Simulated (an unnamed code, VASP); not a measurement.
**Al3C in VASP and in the unnamed code**

```
Al C
1.0
     0.00000    3.06011    3.06011
     3.06011    0.00000    3.06011
     3.06011    3.06011    0.00000
Al C
3 1
Direct
  0.50000 0.50000 0.50000
  0.25000 0.25000 0.25000
  0.75000 0.75000 0.75000
  0.00000 0.00000 0.00000
```

Alike in both runs: functional PBE; k mesh 14 × 14 × 14; occupations gaussian, width 0.1 eV; no spin polarisation.

The unnamed code relaxed the structure, and its values are those at the end. VASP's run is a single point on that final structure, the one shown.

|  | VASP | unnamed code |
| --- | --- | --- |
| version | VASP 6.6.1 | unnamed code |
| potentials or method | VASP PAW PBE potentials, release 64 (Al, C), cutoff 600 eV | scalar-relativistic, plane waves, PAW |
| valence electrons in the cell | 13 | 13 |

```tsv
	VASP	unnamed code	unnamed code less VASP
gap on the k mesh at the Fermi level (eV)	none	none	-
pressure (GPa)	-0.1	0.0	+0.05
```

A gap of «none» marks a metal or a gap that the smearing closes. The functional is the same, so the differences come from potentials, cutoffs and numerics.

Time and hardware:

|  | VASP | unnamed code |
| --- | --- | --- |
| wall time | not given | 27 s |
| run on | 1 core | 1 thread |
| processor | Intel Xeon 6975P-C (Granite Rapids) | Arm Neoverse V1 |
| launch command | `mpirun -np 1 vasp_std > vasp.out` | `dft run input.yaml --threads 1 --pin off --max-ram 2560MiB --backend cpu --events-out ev --progress --plain --runs-dir out` |

Each time is that of a single run on a host shared with other jobs, which can slow it. The unnamed code's time covers its whole relaxation, of 6 steps. The unnamed code was a development build. These times show the scale of the cost.
